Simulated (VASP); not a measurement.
Wanted: the native input for a VASP 6.6.1 run.

| Property | Result |
| --- | --- |
| Task | single point |
| Functional | LDA |
| Potentials or basis | VASP PAW LDA potentials, release 64 (Zr_sv, Se, Te) |
| Cutoff | 520 eV |
| k mesh | 12 × 12 × 1 |
| Occupations | fermi-dirac, width 0.02 eV |
| Spin | no spin polarisation |
| Dipole correction | yes |
| Further INCAR settings | ALGO = Normal; EDIFF = 1e-06; NBANDS = 19 |

The structure of ZrTeSe lies in POSCAR:

```
ZrTeSe
1.0
    3.9220401623      0.0000000000      0.0000000000
   -1.9610200811      3.3965864153      0.0000000000
    0.0000000000      0.0000000000     31.0863133048
Zr Se Te
1 1 1
Direct
    0.0000000000      0.0000000000      0.2937718233
    0.3333333333      0.6666666667      0.3404670548
    0.6666666667      0.3333333333      0.2343105616
```

The input as run:

INCAR

```
PREC = Accurate
ENCUT = 520
EDIFF = 1E-6
ISMEAR = -1
SIGMA = 0.02
LREAL = F
LASPH = T
NELM = 80
ALGO = Normal
ISIF = 2
LWAVE = F
LCHARG = F
LDIPOL = T
IDIPOL = 3
DIPOL = 0.5 0.5 0.290
GGA = CA
NBANDS = 19
```

KPOINTS

```
Automatic mesh
0
Gamma
  12 12 1
```

Potentials or basis: VASP PAW LDA potentials, release 64 (Zr_sv, Se, Te).

Command:

```bash
$ cat potpaw_LDA.64/Zr_sv/POTCAR potpaw_LDA.64/Se/POTCAR potpaw_LDA.64/Te/POTCAR > POTCAR
$ mpirun -np 1 vasp_std > vasp.out
```

It gave:

The largest force is 0.408 eV/Å and the band gap on the k mesh is zero (band 12 reaches -2.87 eV, above the bottom of band 13 at -2.95 eV).

Caveat: spin-orbit coupling is left out, which moves the levels of the heavy elements.

Run time: 2.7 min on 1 thread of Intel(R) Xeon(R) 6975P-C (Granite Rapids), with other jobs on the host, peak memory 0.49 GiB.
